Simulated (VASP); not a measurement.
Here is a VASP 6.6.1 calculation.

The input INCAR:

```
PREC = Accurate
ENCUT = 500
EDIFF = 1E-6
ISMEAR = -1
SIGMA = 0.1
LREAL = F
LASPH = T
NELM = 120
ALGO = Normal
ISIF = 2
LWAVE = F
LCHARG = F
GGA = RE
NBANDS = 19
GGA_COMPAT = F
```

The input KPOINTS:

```
Automatic mesh
0
Gamma
  11 11 11
```

POSCAR

```
Ti
1.0
    0.0000000000      2.8556644588      2.8556644588
    2.8556644588      0.0000000000      2.8556644588
    2.8556644588      2.8556644588      0.0000000000
Ti
2
Direct
    0.1250000000      0.1250000000      0.1250000000
    0.8750000000      0.8750000000      0.8750000000
```

Potentials or basis: VASP PAW PBE potentials, release 64 (Ti_sv).

Run with:

```sh
$ cat potpaw_PBE.64/Ti_sv/POTCAR > POTCAR
$ mpirun -np 1 vasp_std > vasp.out
```

(1) Predict the band gap on the k mesh.

(2) Estimate the pressure.

Results:

(1) zero (bands 12 and 13 overlap by 0.19 eV).

(2) 1.3 GPa.

Caveat: the PAW data sets were made with another functional, which shifts forces and pressure a little.

The revPBE single point behind this (2 atoms in its input) took 76 s on one MPI rank of Intel Xeon (Emerald Rapids). The host was shared with other jobs, which can slow a run.
